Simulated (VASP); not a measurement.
# SnTe (Fm-3m) in VASP: a series of runs, part 3 of 3

VASP 6.6.1.

## Step 4: Single point, PBEsol

This run uses another cell than the first one, of 26.72 Å³/atom.

INCAR reads:

```
PREC = Accurate
ENCUT = 500
EDIFF = 1E-6
ISMEAR = 0
SIGMA = 0.01
LREAL = False
LASPH = True
NELM = 120
ALGO = Normal
ISIF = 2
LWAVE = False
LCHARG = True
GGA = PS
LELF = True
LVHAR = True
NBANDS = 17
GGA_COMPAT = False
```

KPOINTS reads:

```
regular mesh
0
Gamma
  10 10 10
```

POSCAR reads:

```
SnTe
1.0
    2.9895603841      2.9895603841      0.0000000000
   -2.9895603841      2.9895603841      0.0000000000
    0.0000000000      2.9895603841      2.9895603841
Sn Te
1 1
Direct
    0.0000000000      0.0000000000      0.0000000000
    0.5000000000      0.5000000000      0.0000000000
```

Potentials or basis: VASP PAW PBE potentials, release 64 (Sn_d, Te).

Command:

```bash
> cat potpaw_PBE.64/Sn_d/POTCAR potpaw_PBE.64/Te/POTCAR > POTCAR
> mpirun -np 1 vasp_std > vasp.out
```

OUTCAR:

```text
PREC = Accurate
   ENCUT = 500
   EDIFF = 1E-6
   ISMEAR = 0
   LREAL = False
   LASPH = True
   NELM = 120
   ISIF = 2
   GGA = PS

 ion  position               nearest neighbor table
   1  0.000  0.000  0.000-   2 2.99   2 2.99   2 2.99   2 2.99   2 2.99   2 2.99
   2  0.500  0.500  0.000-   1 2.99   1 2.99   1 2.99   1 2.99   1 2.99   1 2.99

  LATTYP: Found a face centered cubic cell.
 ALAT       =     5.9791207682

  Lattice vectors:

 A1 = (   0.0000000000,   2.9895603841,   2.9895603841)
 A2 = (   2.9895603841,   0.0000000000,   2.9895603841)
 A3 = (   2.9895603841,   2.9895603841,   0.0000000000)

Analysis of symmetry for initial positions (statically):
=====================================================================
 Subroutine PRICEL returns:
 Original cell was already a primitive cell.

 Routine SETGRP: Setting up the symmetry group for a
 face centered cubic supercell.

 Subroutine GETGRP returns: Found 48 space group operations
 (whereof 48 operations were pure point group operations)
 out of a pool of 48 trial point group operations.

The static configuration has the point symmetry O_h .

Analysis of symmetry for dynamics (positions and initial velocities):
=====================================================================
 Subroutine PRICEL returns:
 Original cell was already a primitive cell.

 Routine SETGRP: Setting up the symmetry group for a
 face centered cubic supercell.

 Subroutine GETGRP returns: Found 48 space group operations
 (whereof 48 operations were pure point group operations)
 out of a pool of 48 trial point group operations.

The dynamic configuration has the point symmetry O_h .

 Subroutine INISYM returns: Found 48 space group operations
 (whereof 48 operations are pure point group operations),
 and found     1 'primitive' translations

----------------------------------------------------------------------------------------

                                     Primitive cell

  volume of cell :      53.4382

  direct lattice vectors                    reciprocal lattice vectors
     2.989560384  2.989560384  0.000000000     0.167248671  0.167248671 -0.167248671
    -2.989560384  2.989560384  0.000000000    -0.167248671  0.167248671 -0.167248671
     0.000000000  2.989560384  2.989560384     0.000000000  0.000000000  0.334497341

  length of vectors
     4.227876841  4.227876841  4.227876841     0.289683195  0.289683195  0.334497341

  position of ions in fractional coordinates (direct lattice)
     0.000000000  0.000000000  0.000000000
     0.500000000  0.500000000  0.000000000

  ion indices of the primitive-cell ions
   primitive index   ion index
                 1           1
                 2           2

----------------------------------------------------------------------------------------

 KPOINTS: regular mesh

Automatic generation of k-mesh.
 Grid dimensions read from file:
 generate k-points for:   10   10   10

 Generating k-lattice:

  Cartesian coordinates                     Fractional coordinates (reciprocal lattice)
     0.016724867  0.016724867 -0.016724867     0.100000000  0.000000000  0.000000000
    -0.016724867  0.016724867 -0.016724867     0.000000000  0.100000000  0.000000000
     0.000000000  0.000000000  0.033449734     0.000000000  0.000000000  0.100000000

  Length of vectors
     0.028968320  0.028968320  0.033449734

  Shift w.r.t. Gamma in fractional coordinates (k-lattice)
     0.000000000  0.000000000  0.000000000

 Subroutine IBZKPT returns following result:
 ===========================================

 Found     47 irreducible k-points:

 Following reciprocal coordinates:
            Coordinates               Weight
  0.000000  0.000000  0.000000      1.000000
  0.100000  0.000000  0.000000      8.000000
  0.200000  0.000000  0.000000      8.000000
  0.300000  0.000000  0.000000      8.000000
  0.400000  0.000000  0.000000      8.000000
  0.500000  0.000000  0.000000      4.000000
[... 16 lines left out ...]
  0.300000  0.300000  0.000000     12.000000
  0.400000  0.300000  0.000000     24.000000
 [... further k-points ...]
   k-points           NKPTS =     47   k-points in BZ     NKDIM =     47   number of bands    NBANDS=     17
   number of dos      NEDOS =    301   number of ions     NIONS =      2
   total plane-waves  NPLWV =  32768
   dimension x,y,z NGX =    32 NGY =   32 NGZ =   32
   dimension x,y,z NGXF=    64 NGYF=   64 NGZF=   64
   ions per type =               1   1
   NGX,Y,Z   is equivalent  to a cutoff of  12.58, 12.58, 12.58 a.u.
   NGXF,Y,Z  is equivalent  to a cutoff of  25.17, 25.17, 25.17 a.u.
 SYSTEM =  unknown system
   PREC   = accura    normal or accurate (medium, high low for compatibility)
   ISTART =      0    job   : 0-new  1-cont  2-samecut
   ICHARG =      2    charge: 1-file 2-atom 10-const
   ISPIN  =      1    spin polarized calculation?
   LNONCOLLINEAR =      F non collinear calculations
   LSORBIT =      F    spin-orbit coupling
   LASPH  =      T    aspherical Exc in radial PAW
   ENCUT  =  500.0 eV  36.75 Ry    6.06 a.u.   7.71  7.71  7.71*2*pi/ulx,y,z
   NELM   =    120;   NELMIN=  2; NELMDL= -5     # of ELM steps
   EDIFF  = 0.1E-05   stopping-criterion for ELM
   LREAL  =      F    real-space projection
   EDIFFG = 0.1E-04   stopping-criterion for IOM
   NSW    =      0    number of steps for IOM
   IBRION =     -1    ionic relax: 0-MD 1-quasi-New 2-CG
   NFREE  =      0    steps in history (QN), initial steepest desc. (CG)
   ISIF   =      2    stress and relaxation
   ISYM   =      2    0-nonsym 1-usesym 2-fastsym
   POTIM  = 0.5000    time-step for ionic-motion
   TEBEG  =    0.0;   TEEND  =   0.0 temperature during run
   PSTRESS=    0.0 pullay stress
   NELECT =      20.0000    total number of electrons
   NUPDOWN=      -1.0000    fix difference up-down
   EMIN   =  10.00;   EMAX   =-10.00  energy-range for DOS
   EFERMI =   0.00;   METHOD = LEGACY
   ISMEAR =     0;   SIGMA  =   0.01  broadening in eV -4-tet -1-fermi 0-gaus
   EFERMI_NEDOS =   21; number of points for ismear=-14 and -15
   IALGO  =     38    algorithm
   IMIX   =      4    mixing-type and parameters
     AMIX     =   0.40;   BMIX     =  1.00
     AMIX_MAG =   1.60;   BMIX_MAG =  1.00
  volume/ion in A,a.u.               =      26.72       180.31
  Fermi-wavevector in a.u.,A,eV,Ry     =   1.179779  2.229460 18.937672  1.391880
  Thomas-Fermi vector in A             =   2.316084
   LORBIT       =      0    0 simple, 1 ext, 2 COOP (PROOUT), +10 PAW based schemes
   GGA     = PS    functional components
   LHFCALC =     F    Hartree Fock is set to
   AEXX    =    0.0000 exact exchange contribution
   IVDW    =     0    specifies the selected vdW correction
   LEPSILON=     F    determine dielectric tensor
   LRPA    =     F    only Hartree local field effects (RPA)
 non-spin polarized calculation
 Gauss-broadening in eV      SIGMA  =   0.01
  energy-cutoff  :      500.00
  volume of cell :       53.44
 maximum number of plane-waves:      1380
   NGX = 15   NGY = 15   NGZ = 15

 number of electron      20.0000008 magnetization

 Free energy of the ion-electron system (eV)
  ---------------------------------------------------
  ext. energy  EPLUGINS =         0.00000000
  ---------------------------------------------------
  free energy    TOTEN  =        -8.09792147 eV

  energy without entropy =       -8.09792147  energy(sigma->0) =       -8.09792147

 E-fermi :   8.9572     XC(G=0): -10.3693

 val. band max:        8.8306921963   @ k =   0.3000   0.1000   0.0000
 cond. band min:       9.0005412629   @ k =   0.5000   0.0000   0.0000
 fundamental gap:      0.1698490665
 Fermi energy:         8.9571806366

 k-point     1 :       0.0000    0.0000    0.0000
  band No.  band energies     occupation
      1     -12.9807      2.00000
      2     -12.9807      2.00000
      3     -12.9624      2.00000
      4     -12.9624      2.00000
      5     -12.9624      2.00000
      6      -5.1768      2.00000
[... 9 lines left out ...]
     16      13.3547      0.00000
     17      15.1494      0.00000
[... 441 lines left out ...]
 k-point    24 :       0.4000    0.3000    0.0000
  band No.  band energies     occupation
      1     -13.0081      2.00000
      2     -12.9828      2.00000
      3     -12.9605      2.00000
      4     -12.9487      2.00000
      5     -12.9448      2.00000
      6      -2.9911      2.00000
[... 9 lines left out ...]
     16      16.9445      0.00000
     17      20.0596      0.00000

 [... further k-points ...]

------------------------ aborting loop because EDIFF is reached ----------------------------------------

  FORCE on cell =-STRESS in cart. coord.  units (eV):
  Direction    XX          YY          ZZ          XY          YZ          ZX
  --------------------------------------------------------------------------------------
  -------------------------------------------------------------------------------------
  Total        3.3458642      3.3458642      3.3458642      0.0000000     -0.0000000      0.0000000
  in kB      100.3152374    100.3152374    100.3152374      0.0000000     -0.0000000      0.0000000
  external PRESSURE =     100.3152374 kB  Pullay stress =       0.0000000 kB

 VOLUME and BASIS-vectors are now :
 -----------------------------------------------------------------------------
  energy-cutoff  :      500.00
  volume of cell :       53.44
      direct lattice vectors                 reciprocal lattice vectors
     2.989560384  2.989560384  0.000000000     0.167248671  0.167248671 -0.167248671
    -2.989560384  2.989560384  0.000000000    -0.167248671  0.167248671 -0.167248671
     0.000000000  2.989560384  2.989560384     0.000000000  0.000000000  0.334497341

 POSITION                                       TOTAL-FORCE (eV/Angst)
 -----------------------------------------------------------------------------------
      0.00000      0.00000      0.00000        -0.000000     -0.000000      0.000000
      0.00000      2.98956      0.00000         0.000000      0.000000      0.000000
 -----------------------------------------------------------------------------------
    total drift:                                0.000000     -0.000000     -0.000000

  FREE ENERGIE OF THE ION-ELECTRON SYSTEM (eV)
  ---------------------------------------------------
  free  energy   TOTEN  =        -8.0979214743 eV

  energy  without entropy=       -8.0979214743  energy(sigma->0) =       -8.09792147
```

Run time: 32 s. Hardware: 1 thread of Intel Xeon (Emerald Rapids), shared host; peak memory 0.2 GiB.

Results:

* Free energy: -8.0979 eV
* Pressure: 10.0 GPa
* Band gap on the k mesh: 0.17 eV (least direct gap 0.22 eV)

Caveat: the cell stands under pressure; semilocal functionals underestimate gaps, and a narrow one can read as zero; the PAW data sets were made with another functional, which shifts forces and pressure a little; spin-orbit coupling is left out, which moves the levels of the heavy elements.

## Step 5: Single point, PBEsol

This run uses another cell than the first one, of 29.90 Å³/atom.

INCAR reads:

```
ALGO = Normal
EDIFF = 1E-6
ENCUT = 500
GGA = PS
GGA_COMPAT = F
ISIF = 2
ISMEAR = 0
LASPH = T
LCHARG = T
LELF = T
LREAL = F
LVHAR = T
LWAVE = F
NBANDS = 17
NELM = 120
PREC = Accurate
SIGMA = 0.01
```

KPOINTS reads:

```
k-points
0
Gamma
  10 10 10
```

POSCAR reads:

```
SnTe
1.0
    3.1037126016      3.1037126016      0.0000000000
   -3.1037126016      3.1037126016      0.0000000000
    0.0000000000      3.1037126016      3.1037126016
Sn Te
1 1
Direct
    0.0000000000      0.0000000000      0.0000000000
    0.5000000000      0.5000000000      0.0000000000
```

Command:

```bash
> cat potpaw_PBE.64/Sn_d/POTCAR potpaw_PBE.64/Te/POTCAR > POTCAR
> mpirun -np 1 vasp_std > vasp.out
```

Wall time 27 s (1 thread of Intel Xeon 8481C, shared host); peak memory 0.2 GiB.

The run converged. Its results:

| Item | Value |
| --- | --- |
| Free energy | -8.3240 eV |
| Pressure | 2.0 GPa |
| Band gap on the k mesh | 0.28 eV |

Levels at points of the mesh, in eV from the valence-band top:
```csv
k point,band 8,band 9,band 10,band 11,band 12,band 13
"(0.00, 0.00, 0.00)",-2.18,-2.18,-2.18,3.51,3.51,3.51
"(0.50, 0.00, 0.00)",-1.83,-1.83,0.00,0.28,0.35,0.35
"(0.50, 0.50, 0.00)",-5.85,-3.89,-3.89,2.00,5.22,5.22
```

Caveat: semilocal functionals underestimate gaps, and a narrow one can read as zero; the PAW data sets were made with another functional, which shifts forces and pressure a little; spin-orbit coupling is left out, which moves the levels of the heavy elements. A k mesh can miss the band edges.

## Step 6: Summary

```csv
task,cell,gap on the mesh (eV),pressure (GPa)
single point,"a = 4.342 Å, angles 60.0, 60.0, 90.0°, 2 atoms",0.32,4.0
relaxation of cell and atoms,"relaxed to 10 GPa from a = 4.447 Å, angles 60.0, 60.0, 90.0°, 2 atoms",0.17,10.0
single point,"a = 4.228 Å, angles 60.0, 60.0, 90.0°, 2 atoms",0.17,10.0
single point,"a = 4.389 Å, angles 60.0, 60.0, 90.0°, 2 atoms",0.28,2.0
```

Alike in all rows: level PBEsol; potentials or basis VASP PAW PBE potentials, release 64 (Sn_d, Te); no spin polarisation; k mesh 10 × 10 × 10; cutoff (eV) 500; smearing gaussian 0.01 eV.

Caveats: semilocal functionals underestimate gaps, and a narrow one can read as zero; the PAW data sets were made with another functional, which shifts forces and pressure a little; spin-orbit coupling is left out, which moves the levels of the heavy elements; the cell stands under pressure (at least some runs); the cell is relaxed towards a set pressure, so the run minimises the enthalpy, not the energy (at least some runs).

Absolute energies hang on the potentials; compare differences alone.
